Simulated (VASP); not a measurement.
Input of a VASP 6.6.1 run:

File INCAR:

```
ALGO = Fast ; EDIFF = 1E-6
ENCUT = 520 ; GGA = PE
ISIF = 2 ; ISMEAR = 0
LASPH = True ; LCHARG = False
LREAL = False ; LWAVE = False
NBANDS = 36 ; NELM = 60
PREC = Accurate ; SIGMA = 0.1
```

File KPOINTS:

```
k-points
0
Gamma
  10 10 10
```

File POSCAR:

```
Ge
1.0
    2.5226739250     -4.1793087189      0.0000000000
    2.5226739250      4.1793087189      0.0000000000
    0.0000000000      0.0000000000      4.0672865512
Ge
4
Direct
    0.1493060392      0.8506939608      0.1320995023
    0.6493060392      0.3506939608      0.3679004977
    0.8506939608      0.1493060392      0.8679004977
    0.3506939608      0.6493060392      0.6320995023
```

Potentials or basis: VASP PAW PBE potentials, release 64 (Ge_d).

Command:

```bash
$ cat potpaw_PBE.64/Ge_d/POTCAR > POTCAR
$ mpirun -np 1 vasp_std > vasp.out
```

**Question.** Predict the pressure.

**Answer.** -0.1 GPa.

**Question.** Predict the largest force.

**Answer.** 0.003 eV/Å.

**Question.** Estimate the band gap on the k mesh.

**Answer.** Zero (bands 28 and 29 overlap by 1.74 eV).

Forces in eV/Å, atoms in the order of the input:
```
Ge   0.000 -0.003  0.000
Ge   0.000 -0.003  0.000
Ge   0.000  0.003  0.000
Ge   0.000  0.003  0.000
```

Run time: the PBE single point behind this (4 atoms in its input) took 9.4 min on one MPI rank of virtual AMD Turin. The host was shared, so the time is rough.
